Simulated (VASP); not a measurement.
Crystal: Mn2Al2Cu.

```
Mn Al Cu
1.0
     3.58564    0.00000    0.00000
    -1.79282    3.10526    0.00000
     0.00000    0.00000    6.09383
Mn Al Cu
2 2 1
Direct
  0.00000 0.00000 0.00000
  0.33333 0.66667 0.50000
  0.66667 0.33333 0.73684
  0.66667 0.33333 0.26316
  0.33333 0.66667 0.00000
```

The cell was generated, and may not be a known phase.

| Quantity | Value |
| --- | --- |
| Program | VASP 6.6.1 |
| Task | relaxation of cell and atoms |
| Functional | PBE |
| Potentials or basis | VASP PAW PBE potentials, release 64 (Mn_pv, Al, Cu) |
| Cutoff | 600 eV |
| k mesh | 6 × 6 × 4 |
| Occupations | gaussian, width 0.1 eV |
| Spin | collinear spin, ferromagnetic start |
| Starting moments | [4.0, 4.0, 0.0, 0.0, 0.0] μB |

At the start: pressure 24.1 GPa; volume 13.57 Å³/atom.

Q: Where does the relaxation end?

A: Over 14 steps the energy falls by 487.4 meV/atom and the volume is 15.54 Å³/atom (+14.5 %); space group P-6m2 (No. 187, to 0.1 Å) before and after; moment 6.85 μB per cell.

The path:
```tsv
step	energy change (eV)	largest force (eV/Å)	pressure (GPa)	volume (Å³)
1	0.0000	0.2688	24.11	67.85
2	-1.5485	0.5620	-7.97	89.30
3	-1.6536	0.5783	-4.57	84.52
4	-1.6555	0.5835	-5.25	85.32
5	-2.1976	0.3515	-3.90	81.73
6	-2.4292	0.1054	-0.21	77.89
7	-2.4337	0.0039	-1.05	78.56
8	-2.4347	0.0234	-0.92	78.39
9	-2.4344	0.0475	-0.72	78.24
10	-2.4362	0.0144	0.50	77.28
11	-2.4366	0.0244	0.23	77.56
12	-2.4366	0.0254	0.13	77.60
13	-2.4366	0.0249	0.11	77.59
14	-2.4369	0.0009	0.00	77.71
```

Final structure:
```
Mn Al Cu
1.0
     4.14267    0.00000    0.00000
    -2.07134    3.58766    0.00000
     0.00000    0.00000    5.22888
Mn Al Cu
2 2 1
Direct
  0.00000 0.00000 0.00000
  0.33333 0.66667 0.50000
  0.66667 0.33333 0.74735
  0.66667 0.33333 0.25265
  0.33333 0.66667 0.00000
```

Caveat: a cell axis changed by over 15 % at a fixed basis, so the end point is rough.

Run time: the PBE cell relaxation behind this (5 atoms in its input) took 49 min on one MPI rank of Intel Xeon 8259CL. Command: `mpirun -np 1 vasp_std > vasp.out`. The host was shared, so the time is rough.
